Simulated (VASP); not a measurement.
Here is a VASP 6.6.1 calculation.

Contents of INCAR:

```
ALGO = Normal
EDIFF = 1E-7
EDIFFG = -0.005
ENCUT = 500
GGA = CA
GGA_COMPAT = F
IBRION = 2
ISIF = 3
ISMEAR = -1
LASPH = T
LCHARG = F
LREAL = F
LWAVE = F
NELM = 120
NELMIN = 4
NSW = 60
PREC = Accurate
SIGMA = 0.1
```

KPOINTS

```
k-points
0
Gamma
  15 15 15
```

File POSCAR:

```
Sc
1.0
    0.0000000000      2.2435866753      2.2435866753
    2.2435866753      0.0000000000      2.2435866753
    2.2435866753      2.2435866753      0.0000000000
Sc
1
Direct
    0.0000000000      0.0000000000      0.0000000000
```

Potentials or basis: VASP PAW LDA potentials, release 64 (Sc_sv).

The run is started by

```bash
$ cat potpaw_LDA.64/Sc_sv/POTCAR > POTCAR
$ mpirun -np 1 vasp_std > vasp.out
```

Estimate the band gap on the k mesh.

zero (an odd number of electrons rules out a gap without spin polarisation).

Predict the space group after relaxing (to 0.1 Å).

Fm-3m (No. 225).

Predict the relaxed volume.

22.49 Å³/atom.

Estimate the relaxed cell.

a = 3.168 Å, b = 3.168 Å, c = 3.168 Å, α = 60.00°, β = 60.00°, γ = 60.00°.

Final structure:
```cif
data_structure
_symmetry_space_group_name_H-M 'P 1'
_symmetry_Int_Tables_number 1
_cell_length_a 3.1683
_cell_length_b 3.1683
_cell_length_c 3.1683
_cell_angle_alpha 60.000
_cell_angle_beta 60.000
_cell_angle_gamma 60.000
_cell_volume 22.49
loop_
_atom_site_label
_atom_site_type_symbol
_atom_site_fract_x
_atom_site_fract_y
_atom_site_fract_z
_atom_site_occupancy
Sc1 Sc 0.00000 0.00000 0.00000 1
```

Cost: the LDA cell relaxation behind this took 20 s (wall time) on one MPI rank of Intel Xeon (Emerald Rapids). The host was shared with other jobs.
